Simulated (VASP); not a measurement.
# V3MoS8 (R-3m) in VASP: notebook

The runs below take V3MoS8 through relaxation of cell and atoms, single point, with PBE.

Everything below comes from runs of VASP 6.6.1. Logs are shortened: lines on timing, memory, paths and dates and some standing lists are left out, and cuts for length are marked.

### Step 1. The cell of the first run

Symmetry: R-3m, No. 166, trigonal system. The conventional cell has a = 6.676 Å, b = 6.676 Å, c = 19.311 Å, α = 90.00°, β = 90.00°, γ = 120.00°. Within 3.4 Å of V (site symmetry 2/m) lie 6 S at 2.51 Å and 4 V at 3.34 Å and 2 Mo at 3.34 Å. Within 3.4 Å of Mo (site symmetry -3m) lie 6 S at 2.51 Å and 6 V at 3.34 Å. Within 3.4 Å of S (site symmetry m) lie 2 V at 2.51 Å and 1 Mo at 2.51 Å and 6 S at 3.34 Å. Within 3.4 Å of S (site symmetry 3m) lie 3 V at 2.51 Å and 6 S at 3.34 Å.

### Step 2. Relaxation of cell and atoms, PBE, collinear spin, ferrimagnetic start

Input file INCAR:

```
ALGO = Normal ; EDIFF = 1E-7
EDIFFG = -0.04 ; ENCUT = 600
GGA = PE ; IBRION = 2
ISIF = 3 ; ISMEAR = 0
ISPIN = 2 ; KPAR = 4
LASPH = True ; LCHARG = False
LMAXMIX = 4 ; LORBIT = 11
LREAL = False ; LWAVE = False
MAGMOM = 2 -2 -2 1 0 0 0 0 0 0 0 0 ; NELM = 150
NSW = 90 ; PREC = Accurate
SIGMA = 0.1
```

Input file KPOINTS:

```
k-points
0
Gamma
  3 3 3
```

Input file POSCAR:

```
V3MoS8
1.0
    3.3380106600      1.9272013500      6.4370619700
   -3.3380106600      1.9272013500      6.4370619700
    0.0000000000     -3.8544027100      6.4370619700
V Mo S
3 1 8
Direct
    0.5000000000      0.0000000000      0.0000000000
    0.0000000000      0.5000000000      0.0000000000
    0.0000000000      0.0000000000      0.5000000000
    0.5000000000      0.5000000000      0.5000000000
    0.7500000000      0.2500000000      0.7500000000
    0.7500000000      0.7500000000      0.2500000000
    0.2500000000      0.7500000000      0.7500000000
    0.2500000000      0.2500000000      0.2500000000
    0.2500000000      0.7500000000      0.2500000000
    0.2500000000      0.2500000000      0.7500000000
    0.7500000000      0.2500000000      0.2500000000
    0.7500000000      0.7500000000      0.7500000000
```

Potentials or basis: VASP PAW PBE potentials, release 64 (V_sv, Mo_sv, S).

Launch:

```sh
cat potpaw_PBE.64/V_sv/POTCAR potpaw_PBE.64/Mo_sv/POTCAR potpaw_PBE.64/S/POTCAR > POTCAR
mpirun -np 4 vasp_std > vasp.out
```

OUTCAR:

```text
EDIFF = 1E-7
   EDIFFG = -0.04
   ENCUT = 600
   GGA = PE
   IBRION = 2
   ISIF = 3
   ISMEAR = 0
   ISPIN = 2
   LASPH = True
   LORBIT = 11
   LREAL = False
   NELM = 150
   NSW = 90
   PREC = Accurate

 ion  position               nearest neighbor table
   1  0.500  0.000  0.000-   5 2.51   9 2.51   8 2.51   6 2.51  10 2.51  12 2.51
   2  0.000  0.500  0.000-   7 2.51  11 2.51   8 2.51  10 2.51   6 2.51  12 2.51
   3  0.000  0.000  0.500-   8 2.51  12 2.51   5 2.51   9 2.51  11 2.51   7 2.51
   4  0.500  0.500  0.500-   6 2.51  10 2.51   7 2.51   9 2.51   5 2.51  11 2.51
   5  0.750  0.250  0.750-   1 2.51   3 2.51   4 2.51
   6  0.750  0.750  0.250-   4 2.51   2 2.51   1 2.51
   7  0.250  0.750  0.750-   2 2.51   3 2.51   4 2.51
   8  0.250  0.250  0.250-   3 2.51   2 2.51   1 2.51
   9  0.250  0.750  0.250-   1 2.51   3 2.51   4 2.51
  10  0.250  0.250  0.750-   4 2.51   2 2.51   1 2.51
  11  0.750  0.250  0.250-   2 2.51   3 2.51   4 2.51
  12  0.750  0.750  0.750-   3 2.51   2 2.51   1 2.51

  LATTYP: Found a trigonal (rhomboedric) cell.
 ALAT       =     7.5028119406
 COS(alpha) =     0.6041256965

  Lattice vectors:

 A1 = (   3.3380106600,   1.9272013500,   6.4370619700)
 A2 = (  -3.3380106600,   1.9272013500,   6.4370619700)
 A3 = (   0.0000000000,  -3.8544027100,   6.4370619700)

Analysis of symmetry for initial positions (statically):
=====================================================================
 Subroutine PRICEL returns:
 Original cell was already a primitive cell.

 Routine SETGRP: Setting up the symmetry group for a
 trigonal (rhombohedral) supercell.

 Subroutine GETGRP returns: Found 12 space group operations
 (whereof 12 operations were pure point group operations)
 out of a pool of 12 trial point group operations.

The static configuration has the point symmetry D_3d.

Analysis of symmetry for dynamics (positions and initial velocities):
=====================================================================
 Subroutine PRICEL returns:
 Original cell was already a primitive cell.

 Routine SETGRP: Setting up the symmetry group for a
 trigonal (rhombohedral) supercell.

 Subroutine GETGRP returns: Found 12 space group operations
 (whereof 12 operations were pure point group operations)
 out of a pool of 12 trial point group operations.

The dynamic configuration has the point symmetry D_3d.

Analysis of structural, dynamic, and magnetic symmetry:
=====================================================================
 Subroutine PRICEL returns:
 Original cell was already a primitive cell.

 Routine SETGRP: Setting up the symmetry group for a
 trigonal (rhombohedral) supercell.

 Subroutine GETGRP returns: Found  4 space group operations
 (whereof  4 operations were pure point group operations)
 out of a pool of 12 trial point group operations.

The overall configuration has the point symmetry C_2h.

 Subroutine INISYM returns: Found  4 space group operations
 (whereof  4 operations are pure point group operations),
 and found     1 'primitive' translations

----------------------------------------------------------------------------------------

                                     Primitive cell

  volume of cell :     248.4584

  direct lattice vectors                    reciprocal lattice vectors
     3.338010660  1.927201350  6.437061970     0.149789815  0.086481190  0.051783459
    -3.338010660  1.927201350  6.437061970    -0.149789815  0.086481190  0.051783459
     0.000000000 -3.854402710  6.437061970     0.000000000 -0.172962380  0.051783459

  length of vectors
     7.502811941  7.502811941  7.502811943     0.180547810  0.180547810  0.180547810

  position of ions in fractional coordinates (direct lattice)
     0.500000000  1.000000000  0.000000000
     1.000000000  0.500000000  0.000000000
     0.000000000  0.000000000  0.500000000
     0.500000000  0.500000000  0.500000000
     0.750000000  0.250000000  0.750000000
     0.750000000  0.750000000  0.250000000
     0.250000000  0.750000000  0.750000000
     0.250000000  0.250000000  0.250000000
     0.250000000  0.750000000  0.250000000
     0.250000000  0.250000000  0.750000000
     0.750000000  0.250000000  0.250000000
     0.750000000  0.750000000  0.750000000

  ion indices of the primitive-cell ions
   primitive index   ion index
[... 61 lines left out ...]
   ISTART =      0    job   : 0-new  1-cont  2-samecut
   ICHARG =      2    charge: 1-file 2-atom 10-const
   ISPIN  =      2    spin polarized calculation?
   LNONCOLLINEAR =      F non collinear calculations
   LSORBIT =      F    spin-orbit coupling
   LASPH  =      T    aspherical Exc in radial PAW
   ENCUT  =  600.0 eV  44.10 Ry    6.64 a.u.  14.98 14.98 14.98*2*pi/ulx,y,z
   NELM   =    150;   NELMIN=  2; NELMDL= -5     # of ELM steps
   EDIFF  = 0.1E-06   stopping-criterion for ELM
   LREAL  =      F    real-space projection
   EDIFFG = -.4E-01   stopping-criterion for IOM
[... 18 lines left out ...]
  volume/ion in A,a.u.               =      20.70       139.72
  Fermi-wavevector in a.u.,A,eV,Ry     =   1.212730  2.291727 20.010272  1.470713
  Thomas-Fermi vector in A             =   2.348204
   LORBIT       =     11    0 simple, 1 ext, 2 COOP (PROOUT), +10 PAW based schemes
   GGA     = PE    functional components
   LHFCALC =     F    Hartree Fock is set to
   AEXX    =    0.0000 exact exchange contribution
   IVDW    =     0    specifies the selected vdW correction
   LEPSILON=     F    determine dielectric tensor
   LRPA    =     F    only Hartree local field effects (RPA)
 conjugate gradient relaxation of ions
 spin polarized calculation
 Gauss-broadening in eV      SIGMA  =   0.10
  energy-cutoff  :      600.00
  volume of cell :      248.46
 maximum number of plane-waves:      8303
   NGX = 29   NGY = 29   NGZ = 29

--------------------------------------- Ionic step        1  -------------------------------------------

 number of electron     100.9999998 magnetization      -0.0293532

 number of electron     100.9999998 magnetization       0.0000340

 Free energy of the ion-electron system (eV)
  ---------------------------------------------------
  ext. energy  EPLUGINS =         0.00000000
  ---------------------------------------------------
  free energy    TOTEN  =       -78.40924605 eV

  energy without entropy =      -78.31348122  energy(sigma->0) =      -78.36136364

------------------------ aborting loop because EDIFF is reached ----------------------------------------

  FORCE on cell =-STRESS in cart. coord.  units (eV):
  Direction    XX          YY          ZZ          XY          YZ          ZX
  --------------------------------------------------------------------------------------
  -------------------------------------------------------------------------------------
  Total      -18.6878318    -18.6876754    -24.3426549     -0.0001355      0.0000714      0.0001237
  in kB     -120.5079637   -120.5069547   -156.9729328     -0.0008739      0.0004606      0.0007980
  external PRESSURE =    -132.6626171 kB  Pullay stress =       0.0000000 kB
[... 121 lines left out ...]
  FREE ENERGIE OF THE ION-ELECTRON SYSTEM (eV)
  ---------------------------------------------------
  free  energy   TOTEN  =       -80.2414560870 eV

  energy  without entropy=      -80.1647477509  energy(sigma->0) =      -80.20310192

[... ionic steps 4 to 12 ...]

--------------------------------------- Ionic step       13  -------------------------------------------

 number of electron     100.9999997 magnetization       0.0035818

 E-fermi :   5.7414     XC(G=0): -10.0713

 val. band max:        5.7387042223   @ k =   0.3333   0.0000   0.0000
 cond. band min:       5.7691699860   @ k =  -0.0000  -0.3333   0.3333
 fundamental gap:      0.0304657638
 Fermi energy:         5.7413824710

 spin component 1

 k-point     1 :       0.0000    0.0000    0.0000
  band No.  band energies     occupation
      1     -59.0397      1.00000
      2     -59.0285      1.00000
      3     -59.0285      1.00000
      4     -55.8242      1.00000
      5     -33.0146      1.00000
      6     -32.9855      1.00000
[... 1363 lines left out ...]
--------------------------------------- Ionic step       15  -------------------------------------------

 number of electron     100.9999999 magnetization      -0.0018852

 Free energy of the ion-electron system (eV)
  ---------------------------------------------------
  ext. energy  EPLUGINS =         0.00000000
  ---------------------------------------------------
  free energy    TOTEN  =       -80.39514738 eV

  energy without entropy =      -80.31782994  energy(sigma->0) =      -80.35648866

 E-fermi :   5.5406     XC(G=0):  -9.9425

 val. band max:        5.4851070595   @ k =  -0.0000  -0.3333   0.3333
 cond. band min:       5.5426140144   @ k =   0.3333   0.0000   0.0000
 fundamental gap:      0.0575069550
 Fermi energy:         5.5406033081

 spin component 1

 k-point     1 :       0.0000    0.0000    0.0000
  band No.  band energies     occupation
      1     -59.2400      1.00000
      2     -59.2288      1.00000
      3     -59.2288      1.00000
      4     -56.0244      1.00000
      5     -33.2182      1.00000
      6     -33.1833      1.00000
[... 1311 lines left out ...]
  FREE ENERGIE OF THE ION-ELECTRON SYSTEM (eV)
  ---------------------------------------------------
  free  energy   TOTEN  =       -80.3951473848 eV

  energy  without entropy=      -80.3178299401  energy(sigma->0) =      -80.35648866

 reached required accuracy - stopping structural energy minimisation

 total charge

# of ion       s       p       d       tot
------------------------------------------
    1        2.252   6.247   3.051  11.550
    2        2.252   6.247   3.051  11.550
    3        2.252   6.247   3.051  11.550
    4        2.301   6.220   3.871  12.392
    5        1.368   2.319   0.000   3.687
    6        1.368   2.319   0.000   3.687
    7        1.368   2.319   0.000   3.687
    8        1.366   2.331   0.000   3.696
    9        1.368   2.319   0.000   3.687
   10        1.368   2.319   0.000   3.687
   11        1.368   2.319   0.000   3.687
   12        1.366   2.331   0.000   3.696
--------------------------------------------------
tot         19.996  43.535  13.024  76.555

 magnetization (x)

# of ion       s       p       d       tot
------------------------------------------
    1       -0.000  -0.000  -0.000  -0.001
    2       -0.000  -0.000  -0.000  -0.001
    3       -0.000  -0.000  -0.000  -0.001
    4       -0.000  -0.000  -0.000  -0.000
    5       -0.000  -0.000   0.000  -0.000
    6       -0.000  -0.000   0.000  -0.000
    7       -0.000  -0.000   0.000  -0.000
    8       -0.000  -0.000   0.000  -0.000
    9       -0.000  -0.000   0.000  -0.000
   10       -0.000  -0.000   0.000  -0.000
   11       -0.000  -0.000   0.000  -0.000
   12       -0.000  -0.000   0.000  -0.000
--------------------------------------------------
tot         -0.000  -0.000  -0.002  -0.002
```

Wall time 42 min (4 MPI ranks of Intel Xeon 6975P-C (Granite Rapids), shared host); peak memory 0.91 GiB.

Results:

| Item | Value |
| --- | --- |
| Free energy | -80.3951 eV |
| Relaxed volume | 19.31 Å³/atom |
| Relaxed cell | a = 7.547 Å, b = 7.547 Å, c = 7.547 Å, α = 49.95°, β = 49.95°, γ = 49.95° |
| Space group after relaxing (to 0.1 Å) | R-3m (No. 166) |
| Energy gained by relaxing | 165.5 meV/atom |
| Ionic steps | 15 |
| Pressure after relaxing | -0.1 GPa |
| Largest force after relaxing | 0.033 eV/Å |
| Net moment | 0.00 μB per cell |
| Valence electrons inside the program's atomic spheres | V 11.55; Mo 12.39; S 3.69, 3.70 (each value once) |

Forces on the atoms (eV/Å):
```
V    0.000  0.000  0.000
V    0.000  0.000  0.000
V    0.000  0.000  0.000
Mo   0.000  0.000  0.000
S    0.023 -0.013 -0.019
S    0.000  0.027 -0.019
S   -0.023 -0.013 -0.019
S    0.000  0.000 -0.033
S   -0.023  0.013  0.019
S    0.000 -0.027  0.019
S    0.023  0.013  0.019
S    0.000  0.000  0.033
```

Step by step:
```tsv
step	energy change (eV)	largest force (eV/Å)	pressure (GPa)	volume (Å³)
1	0.0000	2.1193	-13.27	248.46
2	0.5224	3.4565	24.72	191.73
3	-1.8322	0.5448	-0.69	218.93
4	-1.8351	0.5643	-0.13	218.06
5	-1.8347	0.5835	0.25	217.48
6	-1.9156	0.2051	0.49	216.48
7	-1.9291	0.0318	0.71	215.84
8	-1.9324	0.2047	-0.58	218.35
9	-1.9337	0.1438	-0.13	217.48
10	-1.9410	0.1218	-0.11	218.36
11	-1.9574	0.1015	0.00	220.98
12	-1.9688	0.2121	0.33	226.23
13	-1.9737	0.1747	0.10	227.50
14	-1.9808	0.1304	-0.55	231.33
15	-1.9859	0.0334	-0.10	231.72
```

Final structure:
```yaml
crystal:
  lattice:
    - [3.18621, 1.83956, 6.58904]
    - [-3.18626, 1.83955, 6.58906]
    - [-0.00003, -3.67916, 6.58906]
  atoms:
    - { symbol: V, position: [0.50000, 0.00000, 0.00000] }
    - { symbol: V, position: [0.00000, 0.50000, 0.00000] }
    - { symbol: V, position: [0.00000, 0.00000, 0.50000] }
    - { symbol: Mo, position: [0.50000, 0.50000, 0.50000] }
    - { symbol: S, position: [0.74663, 0.23514, 0.74663] }
    - { symbol: S, position: [0.74663, 0.74663, 0.23514] }
    - { symbol: S, position: [0.23514, 0.74663, 0.74663] }
    - { symbol: S, position: [0.24104, 0.24104, 0.24104] }
    - { symbol: S, position: [0.25337, 0.76485, 0.25337] }
    - { symbol: S, position: [0.25337, 0.25337, 0.76485] }
    - { symbol: S, position: [0.76486, 0.25337, 0.25337] }
    - { symbol: S, position: [0.75896, 0.75896, 0.75896] }
```

Caveat: the k points lie up to 0.39 Å⁻¹ apart in the final cell; the moments typed at the start vanished in this run. With open d or f shells a metallic result of PBE can be an artefact of self-interaction; +U or a hybrid may open a gap.

### Step 3. Single point, PBE, collinear spin, ferromagnetic start

This run uses another cell than the first one, of 20.10 Å³/atom.

Input file INCAR:

```
SYSTEM = V3MoS8
PREC = Accurate
ENCUT = 520
EDIFF = 1E-6
ISMEAR = 0
SIGMA = 0.1
LREAL = .False.
LASPH = .True.
NELM = 150
ALGO = Normal
ISIF = 2
LWAVE = .False.
LCHARG = .True.
ISPIN = 2
MAGMOM = -0.64 -0.64 -0.64 -0.27 0 0 0 0 0 0 0 0
LORBIT = 11
LMAXMIX = 4
GGA = PE
LVHAR = .True.
NBANDS = 66
KPAR = 4
```

Input file KPOINTS:

```
Automatic mesh
0
Gamma
  6 6 6
  0 0 0
```

Input file POSCAR:

```
V3MoS8
1.0
    3.1902798197      1.8419089127      6.8425098936
   -3.1902798197      1.8419089127      6.8425098936
    0.0000000000     -3.6838178254      6.8425098936
V Mo S
3 1 8
Direct
    0.5000000000      0.0000000000      0.0000000000
    0.0000000000      0.5000000000      0.0000000000
    0.0000000000      0.0000000000      0.5000000000
    0.5000000000      0.5000000000      0.5000000000
    0.7437633730      0.2322026805      0.7437633730
    0.7437633730      0.7437633730      0.2322026805
    0.2322026805      0.7437633730      0.7437633730
    0.2379943653      0.2379943653      0.2379943653
    0.2562366270      0.7677973195      0.2562366270
    0.2562366270      0.2562366270      0.7677973195
    0.7677973195      0.2562366270      0.2562366270
    0.7620056347      0.7620056347      0.7620056347
```

Potentials or basis: VASP PAW PBE potentials, release 64 (V_sv, Mo_sv, S).

Launch:

```sh
cat potpaw_PBE.64/V_sv/POTCAR potpaw_PBE.64/Mo_sv/POTCAR potpaw_PBE.64/S/POTCAR > POTCAR
mpirun -np 4 vasp_std > vasp.out
```

It took 7.7 min on 4 MPI ranks of Intel Xeon 6975P-C (Granite Rapids), shared host; peak memory 1.1 GiB.

It converged, with:

```yaml
Free_energy: -80.5418 eV
Pressure: -0.3 GPa
Largest_force: 0.016 eV/Å
Net_moment: -0.04 μB per cell
Valence_electrons_inside_the_program's_atomic_spheres: V 11.54; Mo 12.38; S 3.69, 3.70 (each value once)
```

Forces on the atoms (eV/Å):
```
V    0.000  0.000  0.000
V    0.000  0.000  0.000
V    0.000  0.000  0.000
Mo   0.000  0.000  0.000
S   -0.001  0.001 -0.004
S    0.000 -0.001 -0.004
S    0.001  0.001 -0.004
S    0.000  0.000  0.016
S    0.001 -0.001  0.004
S    0.000  0.001  0.004
S   -0.001 -0.001  0.004
S    0.000  0.000 -0.016
```

Stress tensor (GPa, compression positive):
```
-0.39  0.00  0.00
 0.00 -0.39  0.00
 0.00  0.00 -0.05
```

Levels at points of the mesh, in eV from the Fermi level:
Spin up:
```
           k point  band 46  band 47  band 48  band 49  band 50  band 51  band 52  band 53  band 54  band 55
(0.00, 0.00, 0.00)    -1.29    -1.10    -1.10    -1.07    -0.21    -0.21    -0.13     0.29     0.29     0.95
(0.50, 0.00, 0.00)    -1.65    -1.45    -1.29    -0.67    -0.32     0.47     0.53     0.65     0.66     0.98
(0.50, 0.50, 0.00)    -1.74    -1.46    -1.30    -0.75    -0.39     0.42     0.48     0.80     0.84     1.06
(0.50, 0.50, 0.50)    -1.25    -1.03    -1.03    -0.98    -0.20    -0.20     0.27     0.27     0.30     0.95
```
Spin down:
| k point | band 46 | band 47 | band 48 | band 49 | band 50 | band 51 | band 52 | band 53 | band 54 | band 55 |
| --- | --- | --- | --- | --- | --- | --- | --- | --- | --- | --- |
| (0.00, 0.00, 0.00) | -1.29 | -1.10 | -1.10 | -1.07 | -0.22 | -0.22 | -0.15 | 0.29 | 0.29 | 0.94 |
| (0.50, 0.00, 0.00) | -1.65 | -1.45 | -1.30 | -0.68 | -0.33 | 0.46 | 0.52 | 0.64 | 0.66 | 0.97 |
| (0.50, 0.50, 0.00) | -1.74 | -1.46 | -1.31 | -0.76 | -0.40 | 0.41 | 0.47 | 0.80 | 0.83 | 1.05 |
| (0.50, 0.50, 0.50) | -1.25 | -1.03 | -1.03 | -0.98 | -0.21 | -0.21 | 0.28 | 0.28 | 0.28 | 0.94 |

Caveat: the moments typed at the start vanished in this run.

### Step 4. Single point, PBE, collinear spin, ferromagnetic start

This run uses another cell than the first one, of 20.10 Å³/atom.

Input file INCAR:

```
PREC = Accurate ; ENCUT = 520
EDIFF = 1E-6 ; ISMEAR = 0
SIGMA = 0.1 ; LREAL = F
LASPH = T ; NELM = 150
ALGO = Normal ; ISIF = 2
LWAVE = F ; LCHARG = T
ISPIN = 2 ; MAGMOM = -0.36 -0.36 -0.36 0 0 0 0 0 0 0 0 0
LORBIT = 11 ; LMAXMIX = 4
GGA = PE ; LVHAR = T
NBANDS = 66 ; KPAR = 4
```

Input file KPOINTS:

```
Automatic mesh
0
Gamma
  6 6 6
```

POSCAR is that of step 3.

Launch:

```sh
cat potpaw_PBE.64/V_sv/POTCAR potpaw_PBE.64/Mo_sv/POTCAR potpaw_PBE.64/S/POTCAR > POTCAR
mpirun -np 4 vasp_std > vasp.out
```

Run time: 6.8 min. Hardware: 4 MPI ranks of Intel Xeon 6975P-C (Granite Rapids), shared host; peak memory 1.1 GiB.

The run converged. Its results:

- Free energy: -80.5418 eV
- Pressure: -0.3 GPa
- Largest force: 0.016 eV/Å
- Net moment: -0.01 μB per cell
- Valence electrons inside the program's atomic spheres: V 11.54; Mo 12.38; S 3.69, 3.70 (each value once)

Forces on the atoms (eV/Å):
```
V    0.000  0.000  0.000
V    0.000  0.000  0.000
V    0.000  0.000  0.000
Mo   0.000  0.000  0.000
S   -0.001  0.001 -0.004
S    0.000 -0.001 -0.004
S    0.001  0.001 -0.004
S    0.000  0.000  0.016
S    0.001 -0.001  0.004
S    0.000  0.001  0.004
S   -0.001 -0.001  0.004
S    0.000  0.000 -0.016
```

Stress tensor (GPa, compression positive):
```
-0.40  0.00  0.00
 0.00 -0.40  0.00
 0.00  0.00 -0.07
```

Levels at points of the mesh, in eV from the Fermi level:
Spin up:
```tsv
k point	band 48	band 49	band 50	band 51	band 52	band 53
(0.00, 0.00, 0.00)	-1.10	-1.07	-0.21	-0.21	-0.14	0.29
(0.50, 0.00, 0.00)	-1.30	-0.67	-0.32	0.46	0.52	0.65
(0.50, 0.50, 0.00)	-1.31	-0.76	-0.39	0.42	0.47	0.80
(0.50, 0.50, 0.50)	-1.03	-0.98	-0.21	-0.21	0.27	0.27
```
Spin down:
```csv
k point,band 46,band 47,band 48,band 49,band 50,band 51,band 52,band 53,band 54,band 55
"(0.00, 0.00, 0.00)",-1.29,-1.10,-1.10,-1.07,-0.21,-0.21,-0.14,0.29,0.29,0.94
"(0.50, 0.00, 0.00)",-1.65,-1.45,-1.30,-0.67,-0.33,0.46,0.52,0.65,0.66,0.97
"(0.50, 0.50, 0.00)",-1.74,-1.46,-1.31,-0.76,-0.40,0.42,0.47,0.80,0.84,1.05
"(0.50, 0.50, 0.50)",-1.25,-1.03,-1.03,-0.98,-0.21,-0.21,0.27,0.27,0.29,0.94
```

With open d or f shells a metallic result of PBE can be an artefact of self-interaction; +U or a hybrid may open a gap.
